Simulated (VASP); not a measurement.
A run of VASP 6.6.1 is set up as follows.

File POSCAR:

```
Mn3O4
1.0
   -2.8825000000      2.8825000000      4.7210000000
    2.8825000000     -2.8825000000      4.7210000000
    2.8825000000      2.8825000000     -4.7210000000
Mn O
6 8
Direct
    0.0000000000      0.0000000000      0.0000000000
    0.7500000000      0.2500000000      0.5000000000
    0.8750000000      0.6250000000      0.2500000000
    0.3750000000      0.6250000000      0.2500000000
    0.3750000000      0.6250000000      0.7500000000
    0.3750000000      0.1250000000      0.7500000000
    0.6061000000      0.3839000000      0.2222000000
    0.1339000000      0.4117000000      0.2778000000
    0.1617000000      0.3839000000      0.7778000000
    0.1339000000      0.8561000000      0.7222000000
    0.1439000000      0.8661000000      0.2778000000
    0.6161000000      0.3939000000      0.7778000000
    0.5883000000      0.8661000000      0.7222000000
    0.6161000000      0.8383000000      0.2222000000
```

Contents of INCAR.step1:

```
ALGO     = Normal         # electronic algorithm
EDIFF    = 1E-4           # SCF threshold, eV
ENCUT    = 520            # plane-wave cutoff, eV
GGA      = PE             # functional
ISMEAR   = -1             # smearing method
LASPH    = T              # aspherical terms in the spheres
LCHARG   = F              # write CHGCAR
LREAL    = F              # projectors in reciprocal space
LWAVE    = T              # write WAVECAR
NBANDS   = 76             # bands
NELM     = 80             # most SCF steps
PREC     = Accurate       # precision mode
SIGMA    = 0.05           # smearing width, eV
```

Contents of INCAR.step2:

```
ALGO     = Normal         # electronic algorithm
EDIFF    = 1E-7           # SCF threshold, eV
ENCUT    = 520            # plane-wave cutoff, eV
ISIF     = 2              # what is computed and relaxed
ISMEAR   = -1             # smearing method
ISTART   = 1            
LASPH    = T              # aspherical terms in the spheres
LCHARG   = F              # write CHGCAR
LMIXTAU  = T            
LREAL    = F              # projectors in reciprocal space
LWAVE    = F              # write WAVECAR
METAGGA  = R2SCAN         # meta-GGA
NBANDS   = 76             # bands
NELM     = 80             # most SCF steps
PREC     = Accurate       # precision mode
SIGMA    = 0.05           # smearing width, eV
```

The input KPOINTS:

```
k-points
0
Gamma
  5 5 5
```

Potentials or basis: VASP PAW PBE potentials, release 64 (Mn_pv, O).

The run is started by

```bash
$ cat potpaw_PBE.64/Mn_pv/POTCAR potpaw_PBE.64/O/POTCAR > POTCAR
$ cp INCAR.step1 INCAR
$ mpirun -np 1 vasp_std > vasp.out
$ cp INCAR.step2 INCAR
$ mpirun -np 1 vasp_std > vasp.out
```

Q: What does it give for the largest force?

A: 1.633 eV/Å.

Q: What does it give for the pressure?

A: -24.2 GPa.

Q: Estimate the band gap on the k mesh.

A: Zero (bands 63 and 64 overlap by 0.09 eV).

Forces in eV/Å, atoms in the order of the input:
```
Mn   0.000  0.000  0.000
Mn   0.000  0.000  0.000
Mn   0.000  0.000  0.000
Mn   0.000  0.000  0.000
Mn   0.000  0.000  0.000
Mn   0.000  0.000  0.000
O    0.000  1.605 -0.297
O   -1.605  0.000 -0.297
O    0.000 -1.605 -0.297
O    1.605  0.000 -0.297
O    0.000 -1.605  0.297
O   -1.605  0.000  0.297
O    0.000  1.605  0.297
O    1.605  0.000  0.297
```

Caveat: the cell stands under tension; the PAW data sets were made with another functional, which shifts forces and pressure a little; the run has no spin polarisation; semilocal functionals often make such compounds metallic where correlation or magnetic order opens a gap, which also shifts bond lengths. Spin polarisation is off, so any magnetic state and its effect on volume and gap are missing.

Timing: a run of the r2SCAN single point behind this (14 atoms in its input) took 27 min on one MPI rank of Intel Xeon Platinum 8259CL (Skylake/Cascade Lake). The host was shared with other jobs.
